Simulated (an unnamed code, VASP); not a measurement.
**Two plane-wave programs on Ta2N**

INCAR

```
PREC = Accurate
ENCUT = 520
EDIFF = 1E-7
ISMEAR = 0
SIGMA = 0.15
LREAL = F
LASPH = T
NELM = 60
ALGO = Normal
ISIF = 2
LWAVE = F
LCHARG = F
GGA = PE
NBANDS = 20
```

Contents of KPOINTS:

```
Automatic mesh
0
Gamma
  18 18 10
```

The input POSCAR:

```
Ta2N
1.0
    3.1011400556      0.0000000000      0.0000000000
   -1.5505700278      2.6856660688      0.0000000000
    0.0000000000      0.0000000000      4.8818900623
Ta N
2 1
Direct
    0.6666666667      0.3333333333      0.7447861095
    0.3333333333      0.6666666667      0.2549760451
    0.0000000000      0.0000000000      0.0030725805
```

Input for the unnamed code:

```yaml
crystal:
  lattice:
    - [3.1011400595, 0.0, 0.0]
    - [-1.5505700297, 2.6856660722, 0.0]
    - [0.0, 0.0, 4.8818900388]
  atoms:
    - { symbol: Ta, position: [0.6666666667, 0.3333333333, 0.7447861099] }
    - { symbol: Ta, position: [0.3333333333, 0.6666666667, 0.2549760447] }
    - { symbol: "N", position: [0.0, 0.0, 0.0030725805] }
basis:
  ecutwfc: 420
kpoints:
  mp_grid: { grid: [18, 18, 10] }
hamiltonian:
  xc: pbe
scf:
  occupations: { method: gaussian, width: 0.15 }
output:
  forces: true
  stress: true
  eigenvalues: true
```

Change from the starting cell: mode 9 (548.2 1/cm) frozen in, largest displacement +0.015 Å.

Alike in both runs: task single point; functional PBE; k mesh 18 × 18 × 10; occupations gaussian, width 0.15 eV; no spin polarisation.

```csv
,VASP,unnamed code
version,VASP 6.6.1,unnamed code
potentials or method,"VASP PAW PBE potentials, release 64 (Ta_pv, N)","scalar-relativistic, plane waves, PAW"
plane-wave cutoff (eV),520,420
valence electrons in the cell,27,31
```

|  | VASP | unnamed code | unnamed code less VASP |
| --- | --- | --- | --- |
| gap on the k mesh at the Fermi level (eV) | none | none | - |
| pressure (GPa) | 0.5 | 0.0 | -0.43 |
| rms of the force components (eV/Å) | 0.097 | 0.095 | -0.0025 |

Atom by atom the forces differ by 0.022 eV/Å (rms over components). A gap of «none» marks a metal or a gap that the smearing closes. VASP's potentials hold 27 valence electrons a cell and the unnamed code's 31, so a difference there can come from the potentials and not from the codes.

Neither program's run includes spin-orbit coupling.

Time and hardware:

|  | unnamed code | VASP |
| --- | --- | --- |
| wall time | 9.5 s | not given |
| run on | 2 threads | 1 core |
| processor | Intel Xeon Platinum 8375C (Ice Lake) | AMD EPYC 9R45 (Zen 5) |
| launch command | `dft run input.yaml --threads 2 --pin off --max-ram 5120MiB --backend cpu --events-out ev --progress --plain --runs-dir out` | `mpirun -np 1 vasp_std > vasp.out` |

Each run was timed once on a host shared with other jobs, which can slow it. A time includes anything else that the run computed. The unnamed code was a development build.
